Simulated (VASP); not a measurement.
# CaS (Fm-3m) in VASP: single point with LDA

Aim: the single point of CaS with LDA.

All numbers are computed with VASP 6.6.1; they aren't measurements. Logs are shortened: lines on timing, memory, paths and dates and some standing lists are left out, and cuts for length are marked.

## (1) The cell of the first run

The structure is cubic, space group Fm-3m (No. 225). Conventional cell: a = 5.563 Å, b = 5.563 Å, c = 5.563 Å, α = 90.00°, β = 90.00°, γ = 90.00°. Within 3.7 Å of Ca (site symmetry m-3m) lie 6 S at 2.78 Å. Within 3.7 Å of S (site symmetry m-3m) lie 6 Ca at 2.78 Å.

## (2) Single point, LDA

INCAR reads:

```
  PREC = Accurate
  ENCUT = 500
  EDIFF = 1E-6
  ISMEAR = 0
  SIGMA = 0.02
  LREAL = False
  LASPH = True
  NELM = 120
  ALGO = Normal
  ISIF = 2
  LWAVE = False
  LCHARG = False
  GGA = CA
  NBANDS = 15
  GGA_COMPAT = False
```

KPOINTS reads:

```
regular mesh
0
Gamma
  8 8 8
```

POSCAR reads:

```
CaS
1.0
    0.0000000000      2.7817043620      2.7817043620
    2.7817043620      0.0000000000      2.7817043620
    2.7817043620      2.7817043620      0.0000000000
Ca S
1 1
Direct
    0.0000000000      0.0000000000      0.0000000000
    0.5000000000      0.5000000000      0.5000000000
```

Potentials or basis: VASP PAW LDA potentials, release 64 (Ca_sv, S).

On the command line:

```console
$ cat potpaw_LDA.64/Ca_sv/POTCAR potpaw_LDA.64/S/POTCAR > POTCAR
$ mpirun -np 1 vasp_std > vasp.out
```

OUTCAR:

```text
PREC = Accurate
   ENCUT = 500
   EDIFF = 1E-6
   ISMEAR = 0
   LREAL = False
   LASPH = True
   NELM = 120
   ISIF = 2
   GGA = CA

 ion  position               nearest neighbor table
   1  0.000  0.000  0.000-   2 2.78   2 2.78   2 2.78   2 2.78   2 2.78   2 2.78
   2  0.500  0.500  0.500-   1 2.78   1 2.78   1 2.78   1 2.78   1 2.78   1 2.78

  LATTYP: Found a face centered cubic cell.
 ALAT       =     5.5634087240

  Lattice vectors:

 A1 = (   0.0000000000,   2.7817043620,   2.7817043620)
 A2 = (   2.7817043620,   0.0000000000,   2.7817043620)
 A3 = (   2.7817043620,   2.7817043620,   0.0000000000)

Analysis of symmetry for initial positions (statically):
=====================================================================
 Subroutine PRICEL returns:
 Original cell was already a primitive cell.

 Routine SETGRP: Setting up the symmetry group for a
 face centered cubic supercell.

 Subroutine GETGRP returns: Found 48 space group operations
 (whereof 48 operations were pure point group operations)
 out of a pool of 48 trial point group operations.

The static configuration has the point symmetry O_h .

Analysis of symmetry for dynamics (positions and initial velocities):
=====================================================================
 Subroutine PRICEL returns:
 Original cell was already a primitive cell.

 Routine SETGRP: Setting up the symmetry group for a
 face centered cubic supercell.

 Subroutine GETGRP returns: Found 48 space group operations
 (whereof 48 operations were pure point group operations)
 out of a pool of 48 trial point group operations.

The dynamic configuration has the point symmetry O_h .

 Subroutine INISYM returns: Found 48 space group operations
 (whereof 48 operations are pure point group operations),
 and found     1 'primitive' translations

----------------------------------------------------------------------------------------

                                     Primitive cell

  volume of cell :      43.0490

  direct lattice vectors                    reciprocal lattice vectors
     0.000000000  2.781704362  2.781704362    -0.179745917  0.179745917  0.179745917
     2.781704362  0.000000000  2.781704362     0.179745917 -0.179745917  0.179745917
     2.781704362  2.781704362  0.000000000     0.179745917  0.179745917 -0.179745917

  length of vectors
     3.933924035  3.933924035  3.933924035     0.311329060  0.311329060  0.311329060

  position of ions in fractional coordinates (direct lattice)
     0.000000000  0.000000000  0.000000000
     0.500000000  0.500000000  0.500000000

  ion indices of the primitive-cell ions
   primitive index   ion index
                 1           1
                 2           2

----------------------------------------------------------------------------------------

 KPOINTS: regular mesh

Automatic generation of k-mesh.
 Grid dimensions read from file:
 generate k-points for:    8    8    8

 Generating k-lattice:

  Cartesian coordinates                     Fractional coordinates (reciprocal lattice)
    -0.022468240  0.022468240  0.022468240     0.125000000  0.000000000  0.000000000
     0.022468240 -0.022468240  0.022468240     0.000000000  0.125000000  0.000000000
     0.022468240  0.022468240 -0.022468240     0.000000000  0.000000000  0.125000000

  Length of vectors
     0.038916132  0.038916132  0.038916132

  Shift w.r.t. Gamma in fractional coordinates (k-lattice)
     0.000000000  0.000000000  0.000000000

 Subroutine IBZKPT returns following result:
 ===========================================

 Found     29 irreducible k-points:

 Following reciprocal coordinates:
            Coordinates               Weight
  0.000000  0.000000  0.000000      1.000000
  0.125000  0.000000  0.000000      8.000000
  0.250000  0.000000  0.000000      8.000000
  0.375000  0.000000  0.000000      8.000000
  0.500000  0.000000  0.000000      4.000000
  0.125000  0.125000  0.000000      6.000000
[... 16 lines left out ...]
  0.500000  0.250000  0.125000     48.000000
 -0.375000  0.250000  0.125000     24.000000
 [... further k-points ...]
   k-points           NKPTS =     29   k-points in BZ     NKDIM =     29   number of bands    NBANDS=     15
   number of dos      NEDOS =    301   number of ions     NIONS =      2
   total plane-waves  NPLWV =  27000
   dimension x,y,z NGX =    30 NGY =   30 NGZ =   30
   dimension x,y,z NGXF=    60 NGYF=   60 NGZF=   60
   ions per type =               1   1
   NGX,Y,Z   is equivalent  to a cutoff of  12.68, 12.68, 12.68 a.u.
   NGXF,Y,Z  is equivalent  to a cutoff of  25.36, 25.36, 25.36 a.u.
 SYSTEM =  unknown system
   PREC   = accura    normal or accurate (medium, high low for compatibility)
   ISTART =      0    job   : 0-new  1-cont  2-samecut
   ICHARG =      2    charge: 1-file 2-atom 10-const
   ISPIN  =      1    spin polarized calculation?
   LNONCOLLINEAR =      F non collinear calculations
   LSORBIT =      F    spin-orbit coupling
   LASPH  =      T    aspherical Exc in radial PAW
   ENCUT  =  500.0 eV  36.75 Ry    6.06 a.u.   7.17  7.17  7.17*2*pi/ulx,y,z
   NELM   =    120;   NELMIN=  2; NELMDL= -5     # of ELM steps
   EDIFF  = 0.1E-05   stopping-criterion for ELM
   LREAL  =      F    real-space projection
   EDIFFG = 0.1E-04   stopping-criterion for IOM
   NSW    =      0    number of steps for IOM
   IBRION =     -1    ionic relax: 0-MD 1-quasi-New 2-CG
   NFREE  =      0    steps in history (QN), initial steepest desc. (CG)
   ISIF   =      2    stress and relaxation
   ISYM   =      2    0-nonsym 1-usesym 2-fastsym
   POTIM  = 0.5000    time-step for ionic-motion
   TEBEG  =    0.0;   TEEND  =   0.0 temperature during run
   PSTRESS=    0.0 pullay stress
   NELECT =      16.0000    total number of electrons
   NUPDOWN=      -1.0000    fix difference up-down
   EMIN   =  10.00;   EMAX   =-10.00  energy-range for DOS
   EFERMI =   0.00;   METHOD = LEGACY
   ISMEAR =     0;   SIGMA  =   0.02  broadening in eV -4-tet -1-fermi 0-gaus
   EFERMI_NEDOS =   21; number of points for ismear=-14 and -15
   IALGO  =     38    algorithm
   IMIX   =      4    mixing-type and parameters
     AMIX     =   0.40;   BMIX     =  1.00
     AMIX_MAG =   1.60;   BMIX_MAG =  1.00
  volume/ion in A,a.u.               =      21.52       145.25
  Fermi-wavevector in a.u.,A,eV,Ry     =   1.177047  2.224297 18.850055  1.385440
  Thomas-Fermi vector in A             =   2.313400
   LORBIT       =      0    0 simple, 1 ext, 2 COOP (PROOUT), +10 PAW based schemes
   GGA     = CA    functional components
   LHFCALC =     F    Hartree Fock is set to
   AEXX    =    0.0000 exact exchange contribution
   IVDW    =     0    specifies the selected vdW correction
   LEPSILON=     F    determine dielectric tensor
   LRPA    =     F    only Hartree local field effects (RPA)
 non-spin polarized calculation
 Gauss-broadening in eV      SIGMA  =   0.02
  energy-cutoff  :      500.00
  volume of cell :       43.05
 maximum number of plane-waves:      1108
 NGX is ok and might be reduce to    30

 number of electron      15.9999998 magnetization

 Free energy of the ion-electron system (eV)
  ---------------------------------------------------
  ext. energy  EPLUGINS =         0.00000000
  ---------------------------------------------------
  free energy    TOTEN  =       -11.43330969 eV

  energy without entropy =      -11.43330969  energy(sigma->0) =      -11.43330969

 E-fermi :   3.2114     XC(G=0): -10.0000

 val. band max:        3.0853759952   @ k =   0.0000   0.0000   0.0000
 cond. band min:       5.0462268567   @ k =   0.5000   0.5000   0.0000
 fundamental gap:      1.9608508614
 Fermi energy:         3.2114022493

 k-point     1 :       0.0000    0.0000    0.0000
  band No.  band energies     occupation
      1     -35.4278      2.00000
      2     -16.7145      2.00000
      3     -16.7145      2.00000
      4     -16.7145      2.00000
      5      -8.4501      2.00000
      6       3.0854      2.00000
      7       3.0854      2.00000
      8       3.0854      2.00000
      9       7.0183      0.00000
     10       7.0183      0.00000
     11       7.0183      0.00000
     12       7.4230      0.00000
     13       7.7244      0.00000
     14       7.7244      0.00000
     15      13.8724      0.00000

 k-point     2 :       0.1250    0.0000    0.0000
  band No.  band energies     occupation
      1     -35.4251      2.00000
      2     -16.7519      2.00000
      3     -16.7172      2.00000
      4     -16.7172      2.00000
      5      -8.3174      2.00000
      6       2.3494      2.00000
      7       2.8120      2.00000
      8       2.8121      2.00000
      9       7.0630      0.00000
     10       7.2732      0.00000
     11       7.2732      0.00000
     12       8.1961      0.00000
     13       8.1961      0.00000
     14       8.2074      0.00000
     15      14.1652      0.00000

 k-point     3 :       0.2500    0.0000    0.0000
  band No.  band energies     occupation
      1     -35.4187      2.00000
      2     -16.8399      2.00000
      3     -16.7236      2.00000
      4     -16.7236      2.00000
      5      -7.9797      2.00000
      6       1.0638      2.00000
      7       2.2918      2.00000
      8       2.2918      2.00000
      9       7.2151      0.00000
     10       7.9160      0.00000
     11       7.9160      0.00000
     12       9.3480      0.00000
     13       9.3480      0.00000
     14       9.5997      0.00000
     15      13.7225      0.00000
[... 343 lines left out ...]
 k-point    23 :       0.5000    0.2500    0.1250
  band No.  band energies     occupation
      1     -35.4089      2.00000
      2     -16.8952      2.00000
      3     -16.7808      2.00000
      4     -16.7448      2.00000
      5      -7.6031      2.00000
      6       0.3152      2.00000
      7       1.6083      2.00000
      8       1.8496      2.00000
      9       7.2245      0.00000
     10       8.9871      0.00000
     11       9.2664      0.00000
     12       9.4236      0.00000
     13      10.1286      0.00000
     14      11.7959      0.00000
     15      12.1467      0.00000

 k-point    24 :      -0.3750    0.2500    0.1250
  band No.  band energies     occupation
      1     -35.4068      2.00000
      2     -16.9131      2.00000
      3     -16.7853      2.00000
      4     -16.7516      2.00000
      5      -7.5074      2.00000
      6       0.1701      2.00000
      7       1.4035      2.00000
      8       1.7488      2.00000
      9       7.9734      0.00000
     10       8.3130      0.00000
     11       9.5865      0.00000
     12      10.0022      0.00000
     13      10.2856      0.00000
     14      11.2618      0.00000
     15      12.7520      0.00000

 [... further k-points ...]

------------------------ aborting loop because EDIFF is reached ----------------------------------------

  FORCE on cell =-STRESS in cart. coord.  units (eV):
  Direction    XX          YY          ZZ          XY          YZ          ZX
  --------------------------------------------------------------------------------------
  -------------------------------------------------------------------------------------
  Total        0.0753543      0.0753543      0.0753543     -0.0000000      0.0000000     -0.0000000
  in kB        2.8045000      2.8045000      2.8045000     -0.0000000      0.0000000     -0.0000000
  external PRESSURE =       2.8045000 kB  Pullay stress =       0.0000000 kB

 VOLUME and BASIS-vectors are now :
 -----------------------------------------------------------------------------
  energy-cutoff  :      500.00
  volume of cell :       43.05
      direct lattice vectors                 reciprocal lattice vectors
     0.000000000  2.781704362  2.781704362    -0.179745917  0.179745917  0.179745917
     2.781704362  0.000000000  2.781704362     0.179745917 -0.179745917  0.179745917
     2.781704362  2.781704362  0.000000000     0.179745917  0.179745917 -0.179745917

 POSITION                                       TOTAL-FORCE (eV/Angst)
 -----------------------------------------------------------------------------------
      0.00000      0.00000      0.00000         0.000000      0.000000      0.000000
      2.78170      2.78170      2.78170         0.000000      0.000000     -0.000000
 -----------------------------------------------------------------------------------
    total drift:                               -0.000000      0.000000      0.000000

  FREE ENERGIE OF THE ION-ELECTRON SYSTEM (eV)
  ---------------------------------------------------
  free  energy   TOTEN  =       -11.4333096866 eV

  energy  without entropy=      -11.4333096866  energy(sigma->0) =      -11.43330969
```

Wall time 18 s (1 thread of AMD EPYC 7R13 (Zen 3), shared host); peak memory 0.12 GiB.

Results:

```
Free energy            : -11.4333 eV
Pressure               : 0.3 GPa
Band gap on the k mesh : 1.96 eV (least direct gap 2.83 eV)
```

Levels at points of the mesh, in eV from the valence-band top:
```
           k point  band 4  band 5  band 6  band 7  band 8  band 9  band 10  band 11  band 12  band 13
(0.00, 0.00, 0.00)  -19.80  -11.54    0.00    0.00    0.00    3.93     3.93     3.93     4.34     4.64
(0.50, 0.00, 0.00)  -19.82  -10.53   -3.44   -1.35   -1.35    5.16     6.11     6.23     6.23     8.51
(0.50, 0.50, 0.00)  -19.87  -10.82   -2.46   -0.87   -0.87    1.96     5.59     6.12     6.89     6.89
```
